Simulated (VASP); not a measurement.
# GaN (Cm) in VASP: single point with PBE+D3(BJ)

Aim: the single point of GaN with PBE+D3(BJ).

All numbers are computed with VASP 6.6.1; they aren't measurements. Logs are shortened: lines on timing, memory, paths and dates and some standing lists are left out, and cuts for length are marked.

## Step 1: The cell of the first run

Symmetry: Cm, No. 8, monoclinic system. The conventional cell has a = 5.574 Å, b = 3.218 Å, c = 5.243 Å, α = 90.00°, β = 90.00°, γ = 90.00°. Within 2.6 Å of Ga (site symmetry m) lie 4 N at 1.94 to 1.97 Å. Within 2.6 Å of Ga (site symmetry m) lie 4 N at 1.93 to 2.09 Å. N (site symmetry m) has 4 Ga at 1.93 to 2.09 Å within 2.6 Å. Within 2.6 Å of N (site symmetry m) lie 4 Ga at 1.97 to 1.98 Å.

## Step 2: Single point, PBE+D3(BJ)

INCAR reads:

```
PREC = Accurate
ENCUT = 600
EDIFF = 1E-6
ISMEAR = 0
SIGMA = 0.05
LREAL = False
LASPH = True
NELM = 120
ALGO = Normal
ISIF = 2
LWAVE = False
LCHARG = False
GGA = PE
IVDW = 12
NBANDS = 26
GGA_COMPAT = False
```

KPOINTS reads:

```
regular mesh
0
Gamma
  12 12 6
```

POSCAR reads:

```
GaN
1.0
    3.2184289164      0.0000000000      0.0000000000
   -1.6092144582      2.7872412019      0.0000000000
    0.0000000000      0.0000000000      5.2430304702
Ga N
2 2
Direct
    0.3333333333      0.6666666667      0.9991316875
    0.6666666667      0.3333333333      0.4991316875
    0.3739973536      0.6869986768      0.3683497359
    0.6666666667      0.3333333333      0.8758683125
```

Potentials or basis: VASP PAW PBE potentials, release 64 (Ga_d, N).

On the command line:

```bash
$ cat potpaw_PBE.64/Ga_d/POTCAR potpaw_PBE.64/N/POTCAR > POTCAR
$ mpirun -np 1 vasp_std > vasp.out
```

OUTCAR:

```text
PREC = Accurate
   ENCUT = 600
   EDIFF = 1E-6
   ISMEAR = 0
   LREAL = False
   LASPH = True
   NELM = 120
   ISIF = 2
   GGA = PE
   IVDW = 12
 IVDW          = 12

 ion  position               nearest neighbor table
   1  0.333  0.667  0.999-   3 1.94   4 1.97   4 1.97   4 1.97
   2  0.667  0.333  0.499-   3 1.93   3 1.93   4 1.98   3 2.09
   3  0.374  0.687  0.368-   2 1.93   2 1.93   1 1.94   2 2.09
   4  0.667  0.333  0.876-   1 1.97   1 1.97   1 1.97   2 1.98

  LATTYP: Found a hexagonal cell.
 ALAT       =     3.2184289164
 C/A-ratio  =     1.6290651763

  Lattice vectors:

 A1 = (   3.2184289164,   0.0000000000,   0.0000000000)
 A2 = (  -1.6092144582,   2.7872412019,   0.0000000000)
 A3 = (   0.0000000000,   0.0000000000,   5.2430304702)

Analysis of symmetry for initial positions (statically):
=====================================================================
 Subroutine PRICEL returns:
 Original cell was already a primitive cell.

 Routine SETGRP: Setting up the symmetry group for a
 hexagonal supercell.

 Subroutine GETGRP returns: Found  2 space group operations
 (whereof  2 operations were pure point group operations)
 out of a pool of 24 trial point group operations.

The static configuration has the point symmetry C_1h.

Analysis of symmetry for dynamics (positions and initial velocities):
=====================================================================
 Subroutine PRICEL returns:
 Original cell was already a primitive cell.

 Routine SETGRP: Setting up the symmetry group for a
 hexagonal supercell.

 Subroutine GETGRP returns: Found  2 space group operations
 (whereof  2 operations were pure point group operations)
 out of a pool of 24 trial point group operations.

The dynamic configuration has the point symmetry C_1h.

 Subroutine INISYM returns: Found  2 space group operations
 (whereof  2 operations are pure point group operations),
 and found     1 'primitive' translations

----------------------------------------------------------------------------------------

                                     Primitive cell

  volume of cell :      47.0328

  direct lattice vectors                    reciprocal lattice vectors
     3.218428916  0.000000000  0.000000000     0.310710606  0.179388852  0.000000000
    -1.609214458  2.787241202  0.000000000     0.000000000  0.358777704  0.000000000
     0.000000000  0.000000000  5.243030470     0.000000000  0.000000000  0.190729389

  length of vectors
     3.218428916  3.218428916  5.243030470     0.358777704  0.358777704  0.190729389

  position of ions in fractional coordinates (direct lattice)
     0.333333333  0.666666667  0.999131687
     0.666666667  0.333333333  0.499131687
     0.373997354  0.686998677  0.368349736
     0.666666667  0.333333333  0.875868313

  ion indices of the primitive-cell ions
   primitive index   ion index
                 1           1
                 2           2
                 3           3
                 4           4

----------------------------------------------------------------------------------------

 KPOINTS: regular mesh

Automatic generation of k-mesh.
 Grid dimensions read from file:
 generate k-points for:   12   12    6

 Generating k-lattice:

  Cartesian coordinates                     Fractional coordinates (reciprocal lattice)
     0.025892551  0.014949071  0.000000000     0.083333333 -0.000000000  0.000000000
     0.000000000  0.029898142  0.000000000     0.000000000  0.083333333  0.000000000
     0.000000000  0.000000000  0.031788232     0.000000000  0.000000000  0.166666667

  Length of vectors
     0.029898142  0.029898142  0.031788232

  Shift w.r.t. Gamma in fractional coordinates (k-lattice)
     0.000000000  0.000000000  0.000000000

 Subroutine IBZKPT returns following result:
 ===========================================

 Found    242 irreducible k-points:

 Following reciprocal coordinates:
            Coordinates               Weight
  0.000000  0.000000  0.000000      1.000000
  0.083333  0.000000  0.000000      2.000000
  0.000000  0.083333  0.000000      4.000000
  0.166667  0.000000  0.000000      2.000000
  0.000000  0.166667  0.000000      4.000000
  0.250000  0.000000  0.000000      2.000000
[... 16 lines left out ...]
 -0.083333  0.416667  0.000000      4.000000
 -0.416667  0.333333  0.000000      4.000000
 [... further k-points ...]
   k-points           NKPTS =    242   k-points in BZ     NKDIM =    242   number of bands    NBANDS=     26
   number of dos      NEDOS =    301   number of ions     NIONS =      4
   total plane-waves  NPLWV =  32928
   dimension x,y,z NGX =    28 NGY =   28 NGZ =   42
   dimension x,y,z NGXF=    56 NGYF=   56 NGZF=   84
   ions per type =               2   2
   NGX,Y,Z   is equivalent  to a cutoff of  14.46, 14.46, 13.32 a.u.
   NGXF,Y,Z  is equivalent  to a cutoff of  28.93, 28.93, 26.63 a.u.
 SYSTEM =  unknown system
   PREC   = accura    normal or accurate (medium, high low for compatibility)
   ISTART =      0    job   : 0-new  1-cont  2-samecut
   ICHARG =      2    charge: 1-file 2-atom 10-const
   ISPIN  =      1    spin polarized calculation?
   LNONCOLLINEAR =      F non collinear calculations
   LSORBIT =      F    spin-orbit coupling
   LASPH  =      T    aspherical Exc in radial PAW
   ENCUT  =  600.0 eV  44.10 Ry    6.64 a.u.   6.43  6.43 10.47*2*pi/ulx,y,z
   NELM   =    120;   NELMIN=  2; NELMDL= -5     # of ELM steps
   EDIFF  = 0.1E-05   stopping-criterion for ELM
   LREAL  =      F    real-space projection
   EDIFFG = 0.1E-04   stopping-criterion for IOM
   NSW    =      0    number of steps for IOM
   IBRION =     -1    ionic relax: 0-MD 1-quasi-New 2-CG
   NFREE  =      0    steps in history (QN), initial steepest desc. (CG)
   ISIF   =      2    stress and relaxation
   ISYM   =      2    0-nonsym 1-usesym 2-fastsym
   POTIM  = 0.5000    time-step for ionic-motion
   TEBEG  =    0.0;   TEEND  =   0.0 temperature during run
   PSTRESS=    0.0 pullay stress
   NELECT =      36.0000    total number of electrons
   NUPDOWN=      -1.0000    fix difference up-down
   EMIN   =  10.00;   EMAX   =-10.00  energy-range for DOS
   EFERMI =   0.00;   METHOD = LEGACY
   ISMEAR =     0;   SIGMA  =   0.05  broadening in eV -4-tet -1-fermi 0-gaus
   EFERMI_NEDOS =   21; number of points for ismear=-14 and -15
   IALGO  =     38    algorithm
   IMIX   =      4    mixing-type and parameters
     AMIX     =   0.40;   BMIX     =  1.00
     AMIX_MAG =   1.60;   BMIX_MAG =  1.00
  volume/ion in A,a.u.               =      11.76        79.35
  Fermi-wavevector in a.u.,A,eV,Ry     =   1.497529  2.829920 30.512351  2.242595
  Thomas-Fermi vector in A             =   2.609406
   LORBIT       =      0    0 simple, 1 ext, 2 COOP (PROOUT), +10 PAW based schemes
   GGA     = PE    functional components
   LHFCALC =     F    Hartree Fock is set to
   AEXX    =    0.0000 exact exchange contribution
   IVDW    =    12    specifies the selected vdW correction
   LEPSILON=     F    determine dielectric tensor
   LRPA    =     F    only Hartree local field effects (RPA)
 non-spin polarized calculation
 Gauss-broadening in eV      SIGMA  =   0.05
  energy-cutoff  :      600.00
  volume of cell :       47.03
 maximum number of plane-waves:      1587
 NGX is ok and might be reduce to    28

 number of electron      36.0000003 magnetization

 Free energy of the ion-electron system (eV)
  ---------------------------------------------------
  ext. energy  EPLUGINS =         0.00000000
  ---------------------------------------------------
  free energy    TOTEN  =       -24.25483591 eV

  energy without entropy =      -24.25483591  energy(sigma->0) =      -24.25483591

 E-fermi :   5.3489     XC(G=0): -11.5163

 val. band max:        5.1073482523   @ k =   0.0000   0.0000   0.0000
 cond. band min:       6.7122679337   @ k =   0.0000   0.0000   0.0000
 fundamental gap:      1.6049196814
 Fermi energy:         5.3488545460

 k-point     1 :       0.0000    0.0000    0.0000
  band No.  band energies     occupation
      1     -10.7466      2.00000
      2      -9.9122      2.00000
      3      -8.4315      2.00000
      4      -8.4293      2.00000
      5      -8.3891      2.00000
      6      -8.3460      2.00000
[... 18 lines left out ...]
     25      16.1813      0.00000
     26      16.9825      0.00000

 k-point     2 :       0.0833    0.0000    0.0000
  band No.  band energies     occupation
      1     -10.6845      2.00000
      2      -9.8977      2.00000
      3      -8.4242      2.00000
      4      -8.4211      2.00000
      5      -8.3720      2.00000
      6      -8.3344      2.00000
[... 18 lines left out ...]
     25      15.8524      0.00000
     26      17.0848      0.00000

 k-point     3 :       0.0000    0.0833    0.0000
  band No.  band energies     occupation
      1     -10.6820      2.00000
      2      -9.8970      2.00000
      3      -8.4270      2.00000
      4      -8.4129      2.00000
      5      -8.3729      2.00000
      6      -8.3366      2.00000
[... 18 lines left out ...]
     25      16.2036      0.00000
     26      16.7869      0.00000

 k-point     4 :       0.1667    0.0000    0.0000
  band No.  band energies     occupation
      1     -10.5171      2.00000
      2      -9.8620      2.00000
      3      -8.4046      2.00000
      4      -8.4006      2.00000
      5      -8.3347      2.00000
      6      -8.3034      2.00000
[... 18 lines left out ...]
     25      16.0304      0.00000
     26      17.2901      0.00000
[... 496 lines left out ...]
      1     -10.0228      2.00000
      2      -9.7829      2.00000
      3      -8.3760      2.00000
      4      -8.3538      2.00000
      5      -8.2736      2.00000
      6      -8.2206      2.00000
[... 18 lines left out ...]
     25      16.4684      0.00000
     26      18.1678      0.00000

 k-point    23 :      -0.0833    0.4167    0.0000
  band No.  band energies     occupation
      1      -9.9910      2.00000
      2      -9.7804      2.00000
      3      -8.3628      2.00000
      4      -8.3381      2.00000
      5      -8.2555      2.00000
      6      -8.2086      2.00000
[... 18 lines left out ...]
     25      16.7298      0.00000
     26      17.8874      0.00000

 k-point    24 :      -0.4167    0.3333    0.0000
  band No.  band energies     occupation
      1      -9.9963      2.00000
      2      -9.7794      2.00000
      3      -8.3627      2.00000
      4      -8.3424      2.00000
      5      -8.2592      2.00000
      6      -8.2130      2.00000
[... 18 lines left out ...]
     25      16.3541      0.00000
     26      18.2142      0.00000

 [... further k-points ...]

------------------------ aborting loop because EDIFF is reached ----------------------------------------

 Edisp (eV)   -0.98632

 E8    (eV) :    -0.3995

  FORCE on cell =-STRESS in cart. coord.  units (eV):
  Direction    XX          YY          ZZ          XY          YZ          ZX
  --------------------------------------------------------------------------------------
  -------------------------------------------------------------------------------------
  Total      -1.38099    -0.63023    -0.59799    -0.65018     0.19505     0.33784
  in kB     -47.04357   -21.46886   -20.37058   -22.14835     6.64433    11.50840
  external pressure =      -29.63 kB  Pullay stress =        0.00 kB

 VOLUME and BASIS-vectors are now :
 -----------------------------------------------------------------------------
  energy-cutoff  :      600.00
  volume of cell :       47.03
      direct lattice vectors                 reciprocal lattice vectors
     3.218428916  0.000000000  0.000000000     0.310710606  0.179388852  0.000000000
    -1.609214458  2.787241202  0.000000000     0.000000000  0.358777704  0.000000000
     0.000000000  0.000000000  5.243030470     0.000000000  0.000000000  0.190729389

 POSITION                                       TOTAL-FORCE (eV/Angst)
 -----------------------------------------------------------------------------------
     -0.00000      1.85816      5.23848         0.086213      0.049775     -0.241590
      1.60921      0.92908      2.61696         0.756818      0.436949     -0.060429
      0.09816      1.91483      1.93127        -0.897284     -0.518047      0.525301
      1.60921      0.92908      4.59220         0.054253      0.031323     -0.223283
 -----------------------------------------------------------------------------------
    total drift:                               -0.000085     -0.000048      0.000099

  FREE ENERGIE OF THE ION-ELECTRON SYSTEM (eV)
  ---------------------------------------------------
  free  energy   TOTEN  =       -25.2411551481 eV

  energy  without entropy=      -25.2411551481  energy(sigma->0) =      -25.24115515
```

Run time: 6.1 min. Hardware: 1 thread of Oxide Virtual Turin-like, shared host; peak memory 0.38 GiB.

What came out:

```
Free energy                : -25.2412 eV
Pressure                   : -3.0 GPa
Largest force              : 1.162 eV/Å
Band gap on the k mesh     : 1.60 eV
Dispersion energy per atom : -0.247 eV
```

Forces in eV/Å, atoms in the order of the input:
```
Ga   0.086  0.050 -0.242
Ga   0.757  0.437 -0.060
N   -0.897 -0.518  0.525
N    0.054  0.031 -0.223
```

Levels at points of the mesh, in eV from the valence-band top:
| k point | band 14 | band 15 | band 16 | band 17 | band 18 | band 19 | band 20 | band 21 | band 22 | band 23 |
| --- | --- | --- | --- | --- | --- | --- | --- | --- | --- | --- |
| (0.00, 0.00, 0.00) | -1.27 | -0.94 | -0.20 | -0.13 | 0.00 | 1.60 | 4.01 | 8.82 | 9.63 | 9.69 |
| (0.50, 0.00, 0.00) | -4.92 | -4.34 | -2.79 | -2.03 | -1.06 | 4.86 | 5.18 | 5.37 | 8.22 | 10.07 |
| (0.00, 0.50, 0.00) | -5.40 | -4.15 | -2.68 | -2.39 | -0.97 | 4.88 | 5.30 | 6.06 | 8.23 | 9.71 |
| (0.00, 0.00, 0.50) | -3.90 | -0.83 | -0.64 | -0.61 | -0.33 | 3.94 | 3.96 | 8.02 | 8.46 | 9.75 |
| (0.50, 0.00, 0.50) | -6.18 | -2.08 | -2.04 | -2.03 | -1.96 | 4.26 | 4.36 | 7.26 | 7.35 | 9.61 |
| (0.00, 0.50, 0.50) | -6.57 | -2.10 | -1.99 | -1.89 | -1.67 | 4.07 | 4.16 | 7.40 | 7.74 | 9.55 |

Caveat: three body term missing; forces of over 1 eV/Å act on the atoms, so gaps and moduli don't describe the material at rest.
